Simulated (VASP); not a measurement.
# BAs (R3m) in VASP: notebook

BAs is run at these levels: LDA; tasks: electric field gradients.

Everything below comes from runs of VASP 6.6.1. Logs are shortened: lines on timing, memory, paths and dates and some standing lists are left out, and cuts for length are marked.

**1. The cell of the first run**

The structure is trigonal, space group R3m (No. 160). The conventional cell has a = 3.412 Å, b = 3.412 Å, c = 8.109 Å, α = 90.00°, β = 90.00°, γ = 120.00°. Within 2.7 Å of B (site symmetry 3m) lie 4 As at 2.03 to 2.08 Å. As (site symmetry 3m) has 4 B at 2.03 to 2.08 Å within 2.7 Å.

**2. Electric field gradients, LDA (equal xy, yz and zx shear strains of -2 %)**

Contents of INCAR:

```
  PREC = Accurate
  ENCUT = 420
  EDIFF = 1E-8
  ISMEAR = -1
  SIGMA = 0.03
  LREAL = False
  LASPH = True
  NELM = 120
  ALGO = Normal
  ISIF = 2
  LWAVE = False
  LCHARG = False
  GGA = CA
  LEFG = True
  NBANDS = 11
  GGA_COMPAT = False
```

Contents of KPOINTS:

```
Automatic mesh
0
Gamma
  15 15 15
```

Contents of POSCAR:

```
BAs
1.0
   -0.0477700000      2.3646150000      2.3646150000
    2.3646150000     -0.0477700000      2.3646150000
    2.3646150000      2.3646150000     -0.0477700000
B As
1 1
Direct
    0.0000000000      0.0000000000      0.0000000000
    0.7500000000      0.7500000000      0.7500000000
```

Potentials or basis: VASP PAW LDA potentials, release 64 (B, As).

The run is started by

```
$ cat potpaw_LDA.64/B/POTCAR potpaw_LDA.64/As/POTCAR > POTCAR
$ mpirun -np 1 vasp_std > vasp.out
```

OUTCAR:

```text
PREC = Accurate
   ENCUT = 420
   EDIFF = 1E-8
   ISMEAR = -1
   LREAL = False
   LASPH = True
   NELM = 120
   ISIF = 2
   GGA = CA

 ion  position               nearest neighbor table
   1  0.000  0.000  0.000-   2 2.03   2 2.08   2 2.08   2 2.08
   2  0.750  0.750  0.750-   1 2.03   1 2.08   1 2.08   1 2.08

  LATTYP: Found a trigonal (rhomboedric) cell.
 ALAT       =     3.3444117823
 COS(alpha) =     0.4797000918

  Lattice vectors:

 A1 = (  -0.0477700000,   2.3646150000,   2.3646150000)
 A2 = (   2.3646150000,  -0.0477700000,   2.3646150000)
 A3 = (   2.3646150000,   2.3646150000,  -0.0477700000)

Analysis of symmetry for initial positions (statically):
=====================================================================
 Subroutine PRICEL returns:
 Original cell was already a primitive cell.

 Routine SETGRP: Setting up the symmetry group for a
 trigonal (rhombohedral) supercell.

 Subroutine GETGRP returns: Found  6 space group operations
 (whereof  6 operations were pure point group operations)
 out of a pool of 12 trial point group operations.

The static configuration has the point symmetry C_3v.

Analysis of symmetry for dynamics (positions and initial velocities):
=====================================================================
 Subroutine PRICEL returns:
 Original cell was already a primitive cell.

 Routine SETGRP: Setting up the symmetry group for a
 trigonal (rhombohedral) supercell.

 Subroutine GETGRP returns: Found  6 space group operations
 (whereof  6 operations were pure point group operations)
 out of a pool of 12 trial point group operations.

The dynamic configuration has the point symmetry C_3v.

 Subroutine INISYM returns: Found  6 space group operations
 (whereof  6 operations are pure point group operations),
 and found     1 'primitive' translations

----------------------------------------------------------------------------------------

                                     Primitive cell

  volume of cell :      27.2442

  direct lattice vectors                    reciprocal lattice vectors
    -0.047770000  2.364615000  2.364615000    -0.205148830  0.209378702  0.209378702
     2.364615000 -0.047770000  2.364615000     0.209378702 -0.205148830  0.209378702
     2.364615000  2.364615000 -0.047770000     0.209378702  0.209378702 -0.205148830

  length of vectors
     3.344411782  3.344411782  3.344411782     0.360228989  0.360228989  0.360228989

  position of ions in fractional coordinates (direct lattice)
     0.000000000  0.000000000  0.000000000
     0.750000000  0.750000000  0.750000000

  ion indices of the primitive-cell ions
   primitive index   ion index
                 1           1
                 2           2

----------------------------------------------------------------------------------------

 KPOINTS: Automatic mesh

Automatic generation of k-mesh.
 Grid dimensions read from file:
 generate k-points for:   15   15   15

 Generating k-lattice:

  Cartesian coordinates                     Fractional coordinates (reciprocal lattice)
    -0.013676589  0.013958580  0.013958580     0.066666667  0.000000000  0.000000000
     0.013958580 -0.013676589  0.013958580     0.000000000  0.066666667  0.000000000
     0.013958580  0.013958580 -0.013676589     0.000000000  0.000000000  0.066666667

  Length of vectors
     0.024015266  0.024015266  0.024015266

  Shift w.r.t. Gamma in fractional coordinates (k-lattice)
     0.000000000  0.000000000  0.000000000

 Subroutine IBZKPT returns following result:
 ===========================================

 Found    344 irreducible k-points:

 Following reciprocal coordinates:
            Coordinates               Weight
  0.000000  0.000000  0.000000      1.000000
  0.066667  0.000000  0.000000      6.000000
  0.133333  0.000000 -0.000000      6.000000
  0.200000 -0.000000 -0.000000      6.000000
  0.266667  0.000000 -0.000000      6.000000
  0.333333 -0.000000 -0.000000      6.000000
[... 16 lines left out ...]
  0.133333  0.133333  0.000000      6.000000
  0.200000  0.133333 -0.000000     12.000000
 [... further k-points ...]
   k-points           NKPTS =    344   k-points in BZ     NKDIM =    344   number of bands    NBANDS=     11
   number of dos      NEDOS =    301   number of ions     NIONS =      2
   total plane-waves  NPLWV =  13824
   dimension x,y,z NGX =    24 NGY =   24 NGZ =   24
   dimension x,y,z NGXF=    48 NGYF=   48 NGZF=   48
   ions per type =               1   1
   NGX,Y,Z   is equivalent  to a cutoff of  11.93, 11.93, 11.93 a.u.
   NGXF,Y,Z  is equivalent  to a cutoff of  23.86, 23.86, 23.86 a.u.
 SYSTEM =  unknown system
   PREC   = accura    normal or accurate (medium, high low for compatibility)
   ISTART =      0    job   : 0-new  1-cont  2-samecut
   ICHARG =      2    charge: 1-file 2-atom 10-const
   ISPIN  =      1    spin polarized calculation?
   LNONCOLLINEAR =      F non collinear calculations
   LSORBIT =      F    spin-orbit coupling
   LASPH  =      T    aspherical Exc in radial PAW
   ENCUT  =  420.0 eV  30.87 Ry    5.56 a.u.   5.59  5.59  5.59*2*pi/ulx,y,z
   NELM   =    120;   NELMIN=  2; NELMDL= -5     # of ELM steps
   EDIFF  = 0.1E-07   stopping-criterion for ELM
   LREAL  =      F    real-space projection
   EDIFFG = 0.1E-06   stopping-criterion for IOM
   NSW    =      0    number of steps for IOM
   IBRION =     -1    ionic relax: 0-MD 1-quasi-New 2-CG
   NFREE  =      0    steps in history (QN), initial steepest desc. (CG)
   ISIF   =      2    stress and relaxation
   ISYM   =      2    0-nonsym 1-usesym 2-fastsym
   POTIM  = 0.5000    time-step for ionic-motion
   TEBEG  =    0.0;   TEEND  =   0.0 temperature during run
   PSTRESS=    0.0 pullay stress
   NELECT =       8.0000    total number of electrons
   NUPDOWN=      -1.0000    fix difference up-down
   EMIN   =  10.00;   EMAX   =-10.00  energy-range for DOS
   EFERMI =   0.00;   METHOD = LEGACY
   ISMEAR =    -1;   SIGMA  =   0.03  broadening in eV -4-tet -1-fermi 0-gaus
   EFERMI_NEDOS =   21; number of points for ismear=-14 and -15
   IALGO  =     38    algorithm
   IMIX   =      4    mixing-type and parameters
     AMIX     =   0.40;   BMIX     =  1.00
     AMIX_MAG =   1.60;   BMIX_MAG =  1.00
  volume/ion in A,a.u.               =      13.62        91.93
  Fermi-wavevector in a.u.,A,eV,Ry     =   1.088128  2.056264 16.109604  1.184022
  Thomas-Fermi vector in A             =   2.224303
   LORBIT       =      0    0 simple, 1 ext, 2 COOP (PROOUT), +10 PAW based schemes
   GGA     = CA    functional components
   LHFCALC =     F    Hartree Fock is set to
   AEXX    =    0.0000 exact exchange contribution
   IVDW    =     0    specifies the selected vdW correction
   LEPSILON=     F    determine dielectric tensor
   LRPA    =     F    only Hartree local field effects (RPA)
 non-spin polarized calculation
  energy-cutoff  :      420.00
  volume of cell :       27.24
 maximum number of plane-waves:       547
   NGX = 11   NGY = 11   NGZ = 11

 number of electron       7.9999999 magnetization

 Free energy of the ion-electron system (eV)
  ---------------------------------------------------
  ext. energy  EPLUGINS =         0.00000000
  ---------------------------------------------------
  free energy    TOTEN  =       -12.90348784 eV

  energy without entropy =      -12.90348784  energy(sigma->0) =      -12.90348784

 E-fermi :   6.7092     XC(G=0): -10.7850

 val. band max:        6.1801367164   @ k =   0.0000   0.0000   0.0000
 cond. band min:       7.2570524391   @ k =   0.4000   0.4000  -0.0000
 fundamental gap:      1.0769157228
 Fermi energy:         6.7091860979

 k-point     1 :       0.0000    0.0000    0.0000
  band No.  band energies     occupation
      1      -9.2229      2.00000
      2       6.1462      2.00000
      3       6.1462      2.00000
      4       6.1801      2.00000
      5       9.2095      0.00000
      6       9.2095      0.00000
      7       9.6495      0.00000
      8      11.0372      0.00000
      9      15.5395      0.00000
     10      19.2041      0.00000
     11      19.2041      0.00000

 k-point     2 :       0.0667    0.0000    0.0000
  band No.  band energies     occupation
      1      -9.1512      2.00000
      2       5.4103      2.00000
      3       6.0067      2.00000
      4       6.0391      2.00000
      5       9.3900      0.00000
      6       9.3959      0.00000
      7       9.9239      0.00000
      8      11.3441      0.00000
      9      15.8222      0.00000
     10      18.4581      0.00000
     11      18.6035      0.00000

 k-point     3 :       0.1333    0.0000   -0.0000
  band No.  band energies     occupation
      1      -8.9379      2.00000
      2       3.9435      2.00000
      3       5.6819      2.00000
      4       5.7128      2.00000
      5       9.4872      0.00000
      6       9.8339      0.00000
      7      10.3736      0.00000
      8      12.2409      0.00000
      9      16.5337      0.00000
     10      17.6446      0.00000
     11      17.9191      0.00000

 k-point     4 :       0.2000   -0.0000   -0.0000
  band No.  band energies     occupation
      1      -8.5882      2.00000
      2       2.3472      2.00000
      3       5.3127      2.00000
      4       5.3317      2.00000
      5       9.4006      0.00000
      6      10.3051      0.00000
      7      10.8047      0.00000
      8      13.2785      0.00000
      9      17.1091      0.00000
     10      17.2194      0.00000
     11      17.6653      0.00000
[... 239 lines left out ...]
 k-point    22 :      -0.0667    0.0667    0.0000
  band No.  band energies     occupation
      1      -9.0340      2.00000
      2       4.7775      2.00000
      3       5.2653      2.00000
      4       6.0397      2.00000
      5       9.4707      0.00000
      6       9.7417      0.00000
      7      10.3696      0.00000
      8      11.7413      0.00000
      9      16.2365      0.00000
     10      17.6414      0.00000
     11      18.2737      0.00000

 k-point    23 :       0.1333    0.1333    0.0000
  band No.  band energies     occupation
      1      -8.8353      2.00000
      2       4.5666      2.00000
      3       4.8047      2.00000
      4       4.9609      2.00000
      5       8.6219      0.00000
      6      10.9770      0.00000
      7      11.0723      0.00000
      8      11.9738      0.00000
      9      16.1069      0.00000
     10      17.0456      0.00000
     11      19.6187      0.00000

 k-point    24 :       0.2000    0.1333   -0.0000
  band No.  band energies     occupation
      1      -8.5737      2.00000
      2       3.2857      2.00000
      3       4.5482      2.00000
      4       4.6898      2.00000
      5       8.6138      0.00000
      6      11.1305      0.00000
      7      11.7275      0.00000
      8      12.3291      0.00000
      9      15.9542      0.00000
     10      17.8087      0.00000
     11      19.4656      0.00000

 [... further k-points ...]
[... 5 lines left out ...]
  --------------------------------------------------------------------------------------
  -------------------------------------------------------------------------------------
  Total       -0.4828278     -0.4828278     -0.4828278      0.5825624      0.5825624      0.5825624
  in kB      -28.3941115    -28.3941115    -28.3941115     34.2592979     34.2592979     34.2592979
  external PRESSURE =     -28.3941115 kB  Pullay stress =       0.0000000 kB

 VOLUME and BASIS-vectors are now :
 -----------------------------------------------------------------------------
  energy-cutoff  :      420.00
  volume of cell :       27.24
      direct lattice vectors                 reciprocal lattice vectors
    -0.047770000  2.364615000  2.364615000    -0.205148830  0.209378702  0.209378702
     2.364615000 -0.047770000  2.364615000     0.209378702 -0.205148830  0.209378702
     2.364615000  2.364615000 -0.047770000     0.209378702  0.209378702 -0.205148830

 POSITION                                       TOTAL-FORCE (eV/Angst)
 -----------------------------------------------------------------------------------
      0.00000      0.00000      0.00000         0.160047      0.160047      0.160047
      3.51110      3.51110      3.51110        -0.160047     -0.160047     -0.160047
 -----------------------------------------------------------------------------------
    total drift:                                0.000011      0.000011      0.000011

  FREE ENERGIE OF THE ION-ELECTRON SYSTEM (eV)
  ---------------------------------------------------
  free  energy   TOTEN  =       -12.9034878408 eV

  energy  without entropy=      -12.9034878408  energy(sigma->0) =      -12.90348784

 Electric field gradients (V/A^2)
---------------------------------------------------------------------
 ion       V_xx      V_yy      V_zz      V_xy      V_xz      V_yz
---------------------------------------------------------------------
   1       0.000    -0.000     0.000    -1.152    -1.152    -1.152
   2      -0.000     0.000    -0.000   -12.986   -12.986   -12.986
---------------------------------------------------------------------

 Electric field gradients after diagonalization (V/A^2)
 (convention: |V_zz| > |V_xx| > |V_yy|)
----------------------------------------------------------------------
 ion       V_xx      V_yy      V_zz     asymmetry (V_yy - V_xx)/ V_zz
----------------------------------------------------------------------
   1       1.152     1.152    -2.304       0.000
   2      12.986    12.986   -25.973       0.000
----------------------------------------------------------------------

           NMR quadrupolar parameters

 Cq : quadrupolar parameter    Cq=e*Q*V_zz/h
 eta: asymmetry parameters     (V_yy - V_xx)/ V_zz
 Q  : nuclear electric quadrupole moment in mb (millibarn)
----------------------------------------------------------------------
 ion       Cq(MHz)       eta       Q (mb)
----------------------------------------------------------------------
   1      -0.006       0.000       1.000
   2      -0.063       0.000       1.000
----------------------------------------------------------------------
```

Wall time 39 s (1 thread of Intel Xeon Platinum 8375C at 2.90GHz (Ice Lake), shared host); peak memory 0.19 GiB.

What came out:

| Property | Result |
| --- | --- |
| Free energy | -12.9035 eV |
| Pressure | -2.8 GPa |
| Largest force | 0.277 eV/Å |
| Band gap on the k mesh | 1.08 eV, indirect (least direct gap 3.03 eV) |

Forces on the atoms (eV/Å):
```
B    0.160  0.160  0.160
As  -0.160 -0.160 -0.160
```

Stress tensor (GPa, compression positive):
```
-2.84  3.43  3.43
 3.43 -2.84  3.43
 3.43  3.43 -2.84
```

Levels at points of the mesh, in eV from the valence-band top:
```csv
k point,band 2,band 3,band 4,band 5,band 6,band 7
"(0.00, 0.00, 0.00)",-0.03,-0.03,0.00,3.03,3.03,3.47
```

Electric field gradients, principal values (V/Å²):
| atom | least | middle | greatest (by size) |
| --- | --- | --- | --- |
| 1 B | 1.152 | 1.152 | -2.304 |
| 2 As | 12.986 | 12.986 | -25.973 |

Caveat: the cell differs from its parent crystal (equal xy, yz and zx shear strains of -2 %); without QUAD_EFG the Cq values of the log hold for a quadrupole moment of 1 mb, not for the nuclei. A k mesh can miss the band edges.

[end of part 1 of 3]
